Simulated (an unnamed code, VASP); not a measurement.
**MnSb: VASP beside the unnamed code**

```
Mn Sb
1.0
     4.13000    0.00000    0.00000
    -2.06500    3.57668    0.00000
     0.00000    0.00000    5.80000
Mn Sb
2 2
Direct
  0.00000 0.00000 0.00000
  0.00000 0.00000 0.50000
  0.33333 0.66667 0.25000
  0.66667 0.33333 0.75000
```

Alike in both runs: task single point; functional PBE; k mesh 3 × 3 × 1; occupations gaussian, width 0.1 eV; collinear spin.

|  | VASP | unnamed code |
| --- | --- | --- |
| version | VASP 6.6.1 | unnamed code |
| potentials or method | VASP PAW PBE potentials, release 64 (Mn_pv, Sb) | scalar-relativistic, plane waves, PAW |
| plane-wave cutoff (eV) | 500 | 463 |
| valence electrons in the cell | 36 | 60 |

The unnamed code gave:

| Quantity | Value |
| --- | --- |
| gap on the k mesh at the Fermi level (eV) | none |
| pressure (GPa) | -3.1 |
| traceless stress, the component that is largest in VASP (GPa) | 2.59 |
| net moment per atom (μB) | 1.77 |
| size of the moment on the site where the two differ most (μB) | 3.55 |

Estimate VASP's values.

gap on the k mesh at the Fermi level (eV): none; pressure (GPa): -3.1; traceless stress, the component that is largest in VASP (GPa): 2.62; net moment per atom (μB): 1.77; size of the moment on the site where the two differ most (μB): 3.52.

Site moments also hang on the region over which each program counts them. A gap of «none» marks a metal or a gap that the smearing closes. With one functional, cell and mesh, what is left measures potentials, basis and numerics. VASP's potentials hold 36 valence electrons a cell and the unnamed code's 60, so a difference there can come from the potentials and not from the codes.

The k mesh is coarse, so the values compare programs but aren't converged. Spin-orbit coupling is off throughout.

Run times:

|  | VASP | unnamed code |
| --- | --- | --- |
| wall time | not given | 8.7 s |
| run on | 1 core | 1 thread |
| processor | Intel Xeon 8259CL | not recorded |
| launch command | `mpirun -np 1 vasp_std > vasp.out` | `dft run input.yaml --threads 1 --pin off --max-ram 1331MiB --backend cpu --events-out ev --progress --plain --runs-dir out` |

Each time is that of a single run on a shared host, so it is rough. A run may also have computed things that aren't shown. The unnamed code was a development build. These times show the scale of the cost.
